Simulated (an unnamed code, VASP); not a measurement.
# One calculation of Be, two programs

```
Be
1.0
    -1.95472    1.95472    1.06634
     1.95472   -1.95472    1.06634
     1.95472    1.95472   -1.06634
Be
2
Direct
  0.00000 0.00000 0.00000
  0.75000 0.25000 0.50000
```

Alike in both runs: task relaxation of cell and atoms; functional PBE; k mesh 8 × 8 × 8; occupations gaussian, width 0.1 eV; no spin polarisation.

```csv
,VASP,unnamed code
version,VASP 6.6.1,unnamed code
potentials or method,"VASP PAW PBE potentials, release 64 (Be), cutoff 600 eV","scalar-relativistic, plane waves, PAW"
valence electrons in the cell,4,4
```

The unnamed code gave:

| Property | Result |
| --- | --- |
| gap on the k mesh at the Fermi level, each at its own relaxed structure (eV) | none |
| relaxed volume (Å³/atom) | 9.32 |
| relaxed cell length with the largest relative difference (Å) | 3.152 |

**Question.** Which values does VASP return?

**Answer.** gap on the k mesh at the Fermi level, each at its own relaxed structure (eV): none; relaxed volume (Å³/atom): 9.38; relaxed cell length with the largest relative difference (Å): 3.159.

A gap of «none» marks a metal or a gap that the smearing closes.

The k mesh is coarse, so the values compare programs but aren't converged. Noted on VASP's run: the volume moved by over 15 %.
